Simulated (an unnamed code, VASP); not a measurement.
Two plane-wave programs on Ba2SiGe

```xyz
4
Lattice="4.5053 0.0000 0.0000 0.0000 4.5053 0.0000 0.0000 0.0000 31.1124" Properties=species:S:1:pos:R:3 pbc="T T T"
Ba    0.0000    2.2527    7.0487
Ba    2.2527    0.0000   11.0022
Si    0.0000    2.2527   10.2720
Ge    2.2527    0.0000    7.7851
```

Alike in both runs: functional PBE; k mesh 4 × 4 × 1; occupations gaussian, width 0.1 eV; no spin polarisation.

The unnamed code relaxed the structure, and its values are those at the end. VASP's run is a single point on that final structure, the one shown.

|  | VASP | unnamed code |
| --- | --- | --- |
| version | VASP 6.6.1 | unnamed code |
| potentials or method | VASP PAW PBE potentials, release 64 (Ba_sv, Si, Ge_d) | scalar-relativistic, plane waves, PAW |
| plane-wave cutoff (eV) | 520 | 420 |
| valence electrons in the cell | 38 | 38 |

The unnamed code gave:

```
gap on the k mesh at the Fermi level (eV) : none
rms of the force components (eV/Å)        : 0.011
```

Question: Which values does VASP return?

Answer: gap on the k mesh at the Fermi level (eV): none; rms of the force components (eV/Å): 0.031.

A gap of «none» marks a metal or a gap that the smearing closes. The unnamed code's warnings: slab cell height set.

Spin-orbit coupling is off throughout.

Run times:

|  | unnamed code | VASP |
| --- | --- | --- |
| wall time | 83 s | not given |
| run on | 1 thread | 1 core |
| processor | Intel Xeon 6975P-C (Granite Rapids) | Intel Xeon 6975P-C (Granite Rapids) |
| launch command | `dft run input.yaml --threads 1 --pin off --max-ram 2048MiB --backend cpu --events-out ev --progress --plain --runs-dir out` | `mpirun -np 1 vasp_std > vasp.out` |

Each run was timed once on a shared host, so it is rough. The unnamed code's time covers its whole relaxation, of 11 steps. The unnamed code was a development build. These times show the scale of the cost.
